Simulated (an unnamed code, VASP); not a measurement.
**Co: VASP beside the unnamed code**

```
Co
1.0
     2.41824    0.00000    0.00000
    -1.20912    2.09426    0.00000
     0.00000    0.00000    3.76372
Co
2
Direct
  0.33333 0.66667 0.25000
  0.66667 0.33333 0.75000
```

Change from the starting cell: strain -0.040 along x and y, -0.080 along z, atoms carried along.

Alike in both runs: task single point; functional PBEsol; k mesh 24 × 24 × 12; occupations gaussian, width 0.15 eV; collinear spin.

|  | VASP | unnamed code |
| --- | --- | --- |
| version | VASP 6.6.1 | unnamed code |
| potentials or method | VASP PAW PBE potentials, release 64 (Co) | scalar-relativistic, plane waves, PAW |
| plane-wave cutoff (eV) | 520 | 420 |
| valence electrons in the cell | 18 | 34 |

The unnamed code gave:

| Item | Value |
| --- | --- |
| gap on the k mesh at the Fermi level (eV) | none |
| pressure (GPa) | 25.6 |
| traceless stress, the component that is largest in VASP (GPa) | 10.86 |
| net moment per atom (μB) | 1.49 |
| size of the moment on the site where the two differ most (μB) | 1.54 |

Task: Which values does VASP return?

Result: gap on the k mesh at the Fermi level (eV): none; pressure (GPa): 24.2; traceless stress, the component that is largest in VASP (GPa): 10.45; net moment per atom (μB): 1.49; size of the moment on the site where the two differ most (μB): 1.48.

VASP's potentials were made for PBE, not for PBEsol. Site moments also hang on the region over which each program counts them. A gap of «none» marks a metal or a gap that the smearing closes. The functional is the same, so the differences come from potentials, cutoffs and numerics. VASP's potentials hold 18 valence electrons a cell and the unnamed code's 34, so a difference there can come from the potentials and not from the codes.

Run times:

- unnamed code: 58 s of wall time on 1 thread of an Intel Xeon Platinum 8259CL (Skylake/Cascade Lake), started by `dft run input.yaml --threads 1 --pin off --max-ram 2560MiB --backend cpu --events-out ev --progress --plain --runs-dir out`.

Each time is that of a single run on a shared host, so it is rough. A time includes anything else that the run computed. The unnamed code was a development build. These times show the scale of the cost.
